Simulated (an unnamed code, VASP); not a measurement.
# TiC: VASP beside the unnamed code

```
Ti C
1.0
     0.00000    2.16572    2.16572
     2.16572    0.00000    2.16572
     2.16572    2.16572    0.00000
Ti C
1 1
Direct
  0.00000 0.00000 0.00000
  0.50000 0.50000 0.50000
```

Alike in both runs: task relaxation of cell and atoms; functional LDA; k mesh 8 × 8 × 8; occupations gaussian, width 0.1 eV; no spin polarisation.

|  | VASP | unnamed code |
| --- | --- | --- |
| version | VASP 6.6.1 | unnamed code |
| potentials or method | VASP PAW LDA potentials, release 64 (Ti_sv, C), cutoff 600 eV | scalar-relativistic, plane waves, PAW |
| valence electrons in the cell | 16 | 16 |

|  | VASP | unnamed code | unnamed code less VASP |
| --- | --- | --- | --- |
| gap on the k mesh at the Fermi level, each at its own relaxed structure (eV) | none | none | - |
| relaxed volume (Å³/atom) | 9.70 | 9.67 | -0.027 |
| relaxed cell length with the largest relative difference (Å) | 3.016 | 3.013 | -0.0029 |

LDA's correlation is that of Perdew and Zunger in VASP and of Perdew and Wang (1992) in the unnamed code. A gap of «none» marks a metal or a gap that the smearing closes.

How long it took:

- unnamed code: 0.93 s of wall time on 4 threads of an Arm Neoverse V2, started by `dft run input.yaml --threads 4 --pin off --max-ram 10240MiB --backend cpu --events-out ev --progress --plain --runs-dir out`.

Each time is that of a single run on a host shared with other jobs, which can slow it. The unnamed code's time covers its whole relaxation, of 4 steps. The unnamed code was a development build.
